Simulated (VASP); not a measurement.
Set up this calculation in VASP 6.6.1, as the native input.

```
Task                   : single point
Functional             : r2SCAN
Potentials or basis    : VASP PAW PBE potentials, release 64 (Au)
Cutoff                 : 550 eV
k mesh                 : 18 × 18 × 18
Occupations            : gaussian, width 0.1 eV
Spin                   : no spin polarisation
Dipole correction      : no
Further INCAR settings : ALGO = Normal; EDIFF = 1e-06; NBANDS = 12
```

The system is Au.

```
Au
1.0
     0.00000    2.06210    2.06210
     2.06210    0.00000    2.06210
     2.06210    2.06210    0.00000
Au
1
Direct
  0.00000 0.00000 0.00000
```

The input as run:

POSCAR

```
Au
1.0
    0.0000000000      2.0620957256      2.0620957256
    2.0620957256      0.0000000000      2.0620957256
    2.0620957256      2.0620957256      0.0000000000
Au
1
Direct
    0.0000000000      0.0000000000      0.0000000000
```

INCAR.step1

```
SYSTEM = Au
  PREC = Accurate
  ENCUT = 550
  ISMEAR = 0
  SIGMA = 0.1
  LREAL = .False.
  LASPH = .True.
  NELM = 120
  NBANDS = 12
  GGA = PE
  ALGO = Normal
  EDIFF = 1E-5
  LWAVE = .True.
  LCHARG = .False.
  GGA_COMPAT = .False.
```

INCAR.step2

```
SYSTEM = Au
  PREC = Accurate
  ENCUT = 550
  EDIFF = 1E-6
  ISMEAR = 0
  SIGMA = 0.1
  LREAL = .False.
  LASPH = .True.
  NELM = 120
  ALGO = Normal
  ISIF = 2
  LWAVE = .False.
  LCHARG = .True.
  METAGGA = R2SCAN
  LMIXTAU = .True.
  LELF = .True.
  LVHAR = .True.
  NBANDS = 12
  ISTART = 1
  GGA_COMPAT = .False.
```

KPOINTS

```
regular mesh
0
Gamma
  18 18 18
  0 0 0
```

Potentials or basis: VASP PAW PBE potentials, release 64 (Au).

The run is started by

```bash
$ cat potpaw_PBE.64/Au/POTCAR > POTCAR
$ cp INCAR.step1 INCAR
$ mpirun -np 1 vasp_std > vasp.out
$ cp INCAR.step2 INCAR
$ mpirun -np 1 vasp_std > vasp.out
```

It gave:

```yaml
Pressure: 0.3 GPa
Band_gap_on_the_k_mesh: zero (an odd number of electrons rules out a gap without spin polarisation)
```

Caveat: the PAW data sets were made with another functional, which shifts forces and pressure a little; spin-orbit coupling is left out, which moves the levels of the heavy elements.

Run time: 96 s on 1 thread of Intel Xeon 8481C, on a shared host, peak memory 0.18 GiB.
